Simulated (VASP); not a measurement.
# C (Fd-3m) in VASP: further runs

C is run at these levels: PBE; tasks: G0W0 quasiparticle levels.

Program: VASP 6.6.1. These are calculated values, not measurements. Logs are shortened: lines on timing, memory, paths and dates and some standing lists are left out, and cuts for length are marked.

### Step 1. The cell of the first run

Symmetry: Fd-3m, No. 227, cubic system. Conventional cell: a = 3.567 Å, b = 3.567 Å, c = 3.567 Å, α = 90.00°, β = 90.00°, γ = 90.00°. Within 2.1 Å of C (site symmetry -43m) lie 4 C at 1.54 Å.

### Step 2. G0W0 quasiparticle levels, PBE

The input, POSCAR:

```
C
1.0
    0.0000000000      1.7835000000      1.7835000000
    1.7835000000      0.0000000000      1.7835000000
    1.7835000000      1.7835000000      0.0000000000
C
2
Direct
    0.0000000000      0.0000000000      0.0000000000
    0.2500000000      0.2500000000      0.2500000000
```

The input, INCAR.step1:

```
SYSTEM = C
  PREC = Accurate
  ENCUT = 500
  EDIFF = 1E-8
  ISMEAR = 0
  SIGMA = 0.01
  LREAL = .FALSE.
  LASPH = .TRUE.
  NELM = 60
  ALGO = Normal
  LWAVE = .TRUE.
  LCHARG = .FALSE.
  GGA = PE
```

The input, INCAR.step2:

```
SYSTEM = C
  PREC = Accurate
  ENCUT = 500
  EDIFF = 1E-8
  ISMEAR = 0
  SIGMA = 0.01
  LREAL = .FALSE.
  LASPH = .TRUE.
  NELM = 1
  ALGO = Exact
  LWAVE = .TRUE.
  LCHARG = .FALSE.
  GGA = PE
  NBANDS = 310
  LOPTICS = .TRUE.
  ISTART = 1
```

The input, INCAR.step3:

```
SYSTEM = C
  PREC = Accurate
  ENCUT = 500
  EDIFF = 1E-8
  ISMEAR = 0
  SIGMA = 0.01
  LREAL = .FALSE.
  LASPH = .TRUE.
  ALGO = EVGW0
  LWAVE = .FALSE.
  LCHARG = .FALSE.
  GGA = PE
  NELMGW = 1
  NBANDS = 310
  ENCUTGW = 200
  NOMEGA = 48
  PRECFOCK = Fast
  ISTART = 1
  NBANDSGW = 12
```

The input, KPOINTS:

```
Automatic mesh
0
G
  2 2 2
  0 0 0
```

Potentials or basis: VASP PAW PBE potentials, release 64 (C_GW).

On the command line:

```bash
$ cat potpaw_PBE.64/C_GW/POTCAR > POTCAR
$ cp INCAR.step1 INCAR
$ mpirun -np 1 vasp_std > vasp.out
$ cp INCAR.step2 INCAR
$ mpirun -np 1 vasp_std > vasp.out
$ cp INCAR.step3 INCAR
$ mpirun -np 1 vasp_std > vasp.out
```

OUTCAR:

```text
SYSTEM = C
   PREC = Accurate
   ENCUT = 500
   EDIFF = 1E-8
   ISMEAR = 0
   LREAL = .FALSE.
   LASPH = .TRUE.
   GGA = PE
   NELMGW = 1
   ENCUTGW = 200
   PRECFOCK = Fast
   ISTART = 1

 ion  position               nearest neighbor table
   1  0.000  0.000  0.000-   2 1.54   2 1.54   2 1.54   2 1.54
   2  0.250  0.250  0.250-   1 1.54   1 1.54   1 1.54   1 1.54

  LATTYP: Found a face centered cubic cell.
 ALAT       =     3.5670000000

  Lattice vectors:

 A1 = (   0.0000000000,   1.7835000000,   1.7835000000)
 A2 = (   1.7835000000,   0.0000000000,   1.7835000000)
 A3 = (   1.7835000000,   1.7835000000,   0.0000000000)

Analysis of symmetry for initial positions (statically):
=====================================================================
 Subroutine PRICEL returns:
 Original cell was already a primitive cell.

 Routine SETGRP: Setting up the symmetry group for a
 face centered cubic supercell.

 Subroutine GETGRP returns: Found 48 space group operations
 (whereof 24 operations were pure point group operations)
 out of a pool of 48 trial point group operations.

The static configuration has the point symmetry T_d .
 The point group associated with its full space group is O_h .

Analysis of symmetry for dynamics (positions and initial velocities):
=====================================================================
 Subroutine PRICEL returns:
 Original cell was already a primitive cell.

 Routine SETGRP: Setting up the symmetry group for a
 face centered cubic supercell.

 Subroutine GETGRP returns: Found 48 space group operations
 (whereof 24 operations were pure point group operations)
 out of a pool of 48 trial point group operations.

The dynamic configuration has the point symmetry T_d .
 The point group associated with its full space group is O_h .

 Subroutine INISYM returns: Found 48 space group operations
 (whereof 24 operations are pure point group operations),
 and found     1 'primitive' translations

----------------------------------------------------------------------------------------

                                     Primitive cell

  volume of cell :      11.3462

  direct lattice vectors                    reciprocal lattice vectors
     0.000000000  1.783500000  1.783500000    -0.280347631  0.280347631  0.280347631
     1.783500000  0.000000000  1.783500000     0.280347631 -0.280347631  0.280347631
     1.783500000  1.783500000  0.000000000     0.280347631  0.280347631 -0.280347631

  length of vectors
     2.522249888  2.522249888  2.522249888     0.485576341  0.485576341  0.485576341

  position of ions in fractional coordinates (direct lattice)
     0.000000000  0.000000000  0.000000000
     0.250000000  0.250000000  0.250000000

  ion indices of the primitive-cell ions
   primitive index   ion index
                 1           1
                 2           2

----------------------------------------------------------------------------------------

 KPOINTS: Automatic mesh

Automatic generation of k-mesh.
 Grid dimensions read from file:
 generate k-points for:    2    2    2

 Generating k-lattice:

  Cartesian coordinates                     Fractional coordinates (reciprocal lattice)
    -0.140173816  0.140173816  0.140173816     0.500000000  0.000000000  0.000000000
     0.140173816 -0.140173816  0.140173816     0.000000000  0.500000000  0.000000000
     0.140173816  0.140173816 -0.140173816     0.000000000  0.000000000  0.500000000

  Length of vectors
     0.242788170  0.242788170  0.242788170

  Shift w.r.t. Gamma in fractional coordinates (k-lattice)
     0.000000000  0.000000000  0.000000000

 Subroutine IBZKPT returns following result:
 ===========================================

 Found      3 irreducible k-points:

 Following reciprocal coordinates:
            Coordinates               Weight
  0.000000  0.000000  0.000000      1.000000
  0.500000  0.000000  0.000000      4.000000
  0.500000  0.500000  0.000000      3.000000
   k-points           NKPTS =      3   k-points in BZ     NKDIM =      8   number of bands    NBANDS=    310
   number of dos      NEDOS =    301   number of ions     NIONS =      2
   total plane-waves  NPLWV =   5832
   dimension x,y,z NGX =    18 NGY =   18 NGZ =   18
   dimension x,y,z NGXF=    36 NGYF=   36 NGZF=   36
   ions per type =               2
   NGX,Y,Z   is equivalent  to a cutoff of  11.86, 11.86, 11.86 a.u.
   NGXF,Y,Z  is equivalent  to a cutoff of  23.73, 23.73, 23.73 a.u.
 SYSTEM =  C
   PREC   = accura    normal or accurate (medium, high low for compatibility)
   ISTART =      1    job   : 0-new  1-cont  2-samecut
   ICHARG =      0    charge: 1-file 2-atom 10-const
   ISPIN  =      1    spin polarized calculation?
   LNONCOLLINEAR =      F non collinear calculations
   LSORBIT =      F    spin-orbit coupling
   LASPH  =      T    aspherical Exc in radial PAW
   ENCUT  =  500.0 eV  36.75 Ry    6.06 a.u.   4.60  4.60  4.60*2*pi/ulx,y,z
   NELM   =     60;   NELMIN=  2; NELMDL=  0     # of ELM steps
   EDIFF  = 0.1E-07   stopping-criterion for ELM
   LREAL  =      F    real-space projection
   EDIFFG = 0.1E-06   stopping-criterion for IOM
   NSW    =      0    number of steps for IOM
   IBRION =     -1    ionic relax: 0-MD 1-quasi-New 2-CG
   NFREE  =      0    steps in history (QN), initial steepest desc. (CG)
   ISIF   =      0    stress and relaxation
   ISYM   =      3    0-nonsym 1-usesym 2-fastsym
   POTIM  = 0.5000    time-step for ionic-motion
   TEBEG  =    0.0;   TEEND  =   0.0 temperature during run
   PSTRESS=    0.0 pullay stress
   NELECT =       8.0000    total number of electrons
   NUPDOWN=      -1.0000    fix difference up-down
   EMIN   =  10.00;   EMAX   =-10.00  energy-range for DOS
   EFERMI =   0.00;   METHOD = LEGACY
   ISMEAR =     0;   SIGMA  =   0.01  broadening in eV -4-tet -1-fermi 0-gaus
   EFERMI_NEDOS =   21; number of points for ismear=-14 and -15
   IALGO  =     38    algorithm
   IMIX   =      4    mixing-type and parameters
     AMIX     =   0.40;   BMIX     =  1.00
     AMIX_MAG =   1.60;   BMIX_MAG =  1.00
  volume/ion in A,a.u.               =       5.67        38.28
  Fermi-wavevector in a.u.,A,eV,Ry     =   1.457097  2.753514 28.886949  2.123131
  Thomas-Fermi vector in A             =   2.573938
   LORBIT       =      0    0 simple, 1 ext, 2 COOP (PROOUT), +10 PAW based schemes
   GGA     = PE    functional components
   LHFCALC =     T    Hartree Fock is set to
   PRECFOCK=fast      Normal, Fast or Accurate (Low or Medium for compatibility)
   ENCUT4O =  -1.0   cutoff for four orbital integrals eV
   NKREDX  =     1    reduce k-point grid by
   NKREDY  =     1    reduce k-point grid by
   NKREDZ  =     1    reduce k-point grid by
   AEXX    =    1.0000 exact exchange contribution
   HFSCREEN=    0.0000 screening length (either q_TF or 0.3 A-1)
   HFSCREENC=   0.0000 screening length for correlation (either q_TF or 0.3 A-1)
   ENCUTFOCK=  -1.0 apply spherical cutoff to Coloumb kernel
   IVDW    =     0    specifies the selected vdW correction
   LEPSILON=     F    determine dielectric tensor
   LRPA    =     F    only Hartree local field effects (RPA)
   LRPAFORCE           =     F    calculate RPA forces
   ENCUTGW             = 200.0    cutoff for response function in eV
   ENCUTGWSOFT         = 160.0    soft cutoff for Coulomb kernel in GW response function in eV
   ENCUTLF             =  -1.0    cutoff for local field effects
   NELMGW              =     1    number of iterations in solving QP/BSE equation
   NELMHF              =     1    number of iterations in the inner HF iteration
   NKREDLFX            =     1    NKREDLFY  =   1   NKREDLFZ  =   1
 non-spin polarized calculation
 Gauss-broadening in eV      SIGMA  =   0.01
  energy-cutoff  :      500.00
  volume of cell :       11.35
 maximum number of plane-waves:       302
  NGX = 12; NGY = 12; NGZ = 12
   NGX =  9   NGY =  9   NGZ =  9
 maximum number of plane-waves:        76

 QP shifts <psi_nk| G(iteration)W_0 |psi_nk>: iteration 1
 for sc-GW calculations column KS-energies equals QP-energies in previous step
 and V_xc(KS)=  KS-energies - (<T + V_ion + V_H > + <T+V_H+V_ion>^1  + <V_x>^1)

 k-point   1 :       0.0000    0.0000    0.0000
  band No.  KS-energies  QP-energies   sigma(KS)   V_xc(KS)     V^pw_x(r,r')   Z            occupation Imag(sigma)

      1     -11.4776     -13.3600     -17.1769     -14.6954     -25.1098       0.7586       2.0000       1.6096
      2      10.1498       9.3517     -17.8548     -16.8717     -21.2529       0.8119       2.0000       0.1373
      3      10.1498       9.3517     -17.8548     -16.8717     -21.2529       0.8119       2.0000       0.1373
      4      10.1498       9.3517     -17.8548     -16.8717     -21.2529       0.8119       2.0000       0.1373
      5      15.6456      16.3576     -14.5902     -15.4727      -8.0420       0.8067       0.0000      -0.1947
      6      15.6456      16.3576     -14.5902     -15.4727      -8.0420       0.8067       0.0000      -0.1947
      7      15.6456      16.3576     -14.5902     -15.4727      -8.0420       0.8067       0.0000      -0.1947
      8      23.4634      23.8575     -15.8101     -16.3300      -7.0290       0.7582       0.0000      -0.5047
      9      29.2469      28.9137     -12.0000     -11.5901      -4.0328       0.8131       0.0000      -0.5658
     10      36.4085      36.8397     -13.2628     -13.8003      -5.5976       0.8022       0.0000      -0.4678
     11      36.4085      36.8397     -13.2628     -13.8003      -5.5976       0.8022       0.0000      -0.4678
     12      37.3600      37.1958     -11.4297     -11.2309      -2.9701       0.8258       0.0000      -1.0771

 k-point   2 :       0.5000    0.0000    0.0000
  band No.  KS-energies  QP-energies   sigma(KS)   V_xc(KS)     V^pw_x(r,r')   Z            occupation Imag(sigma)

      1      -5.6559      -7.6717     -17.8529     -15.6342     -24.3765       0.9086       2.0000       1.1368
      2      -3.3771      -4.6819     -16.1011     -14.4858     -21.6326       0.8078       2.0000       0.5778
      3       7.3167       6.4559     -17.5431     -16.4629     -21.2830       0.7969       2.0000       0.1748
      4       7.3167       6.4559     -17.5431     -16.4629     -21.2830       0.7969       2.0000       0.1748
      5      18.4938      19.1562     -14.2222     -15.0500      -7.3313       0.8002       0.0000      -0.2194
      6      18.4938      19.1562     -14.2222     -15.0500      -7.3313       0.8002       0.0000      -0.2194
      7      18.9220      19.2362     -15.2014     -15.5954      -7.9394       0.7975       0.0000      -0.2582
      8      25.7323      26.1415     -13.1018     -13.6254      -4.9678       0.7815       0.0000      -0.4529
      9      31.9646      32.3415     -13.2643     -13.7286      -4.8036       0.8117       0.0000      -0.7192
     10      34.2347      34.6808     -13.5052     -14.0780      -4.5478       0.7789       0.0000      -0.8624
     11      35.9007      36.4596     -12.9784     -13.6624      -4.6318       0.8172       0.0000      -0.8145
     12      35.9007      36.4596     -12.9784     -13.6624      -4.6318       0.8172       0.0000      -0.8145

 k-point   3 :       0.5000    0.5000    0.0000
  band No.  KS-energies  QP-energies   sigma(KS)   V_xc(KS)     V^pw_x(r,r')   Z            occupation Imag(sigma)

      1      -2.7201      -4.2821     -17.3893     -15.5207     -23.1138       0.8359       2.0000       0.6777
      2      -2.7201      -4.2821     -17.3893     -15.5207     -23.1138       0.8359       2.0000       0.6777
      3       3.7678       2.7954     -16.9782     -15.7593     -21.2582       0.7977       2.0000       0.2232
      4       3.7678       2.7954     -16.9782     -15.7593     -21.2582       0.7977       2.0000       0.2232
      5      14.7103      14.7330     -13.3087     -13.3365      -6.8475       0.8162       0.0000      -0.1806
      6      14.7103      14.7330     -13.3087     -13.3365      -6.8475       0.8162       0.0000      -0.1806
      7      27.0104      28.3124     -15.4856     -17.0435      -6.8219       0.8358       0.0000      -0.7028
      8      27.0104      28.3124     -15.4856     -17.0435      -6.8219       0.8358       0.0000      -0.7028
      9      33.3666      34.0896     -14.2664     -15.1800      -5.2072       0.7914       0.0000      -0.7951
     10      33.3666      34.0896     -14.2664     -15.1800      -5.2072       0.7914       0.0000      -0.7951
     11      42.3069      42.7476     -12.5498     -13.0865      -4.5151       0.8211       0.0000      -0.8054
     12      42.3069      42.7476     -12.5498     -13.0865      -4.5151       0.8211       0.0000      -0.8054
```

Run time: 8.8 s. Hardware: 1 thread of AMD EPYC 7R13 (Zen 3), shared host; peak memory 0.09 GiB.

Results:

```yaml
Quasiparticle_gap: 5.38 eV
Least_direct_quasiparticle_gap: 7.01 eV
Band_gap_of_the_starting_levels_on_the_mesh: 4.56 eV
Least_direct_gap_of_the_starting_levels_on_the_mesh: 5.50 eV
```

Caveat: the k points lie up to 1.53 Å⁻¹ apart, too coarse for converged energies, forces and pressures; bands, screening cutoff and mesh are small and nothing is extrapolated, so the quasiparticle values aren't converged.

(Part 1 of 3 ends here.)
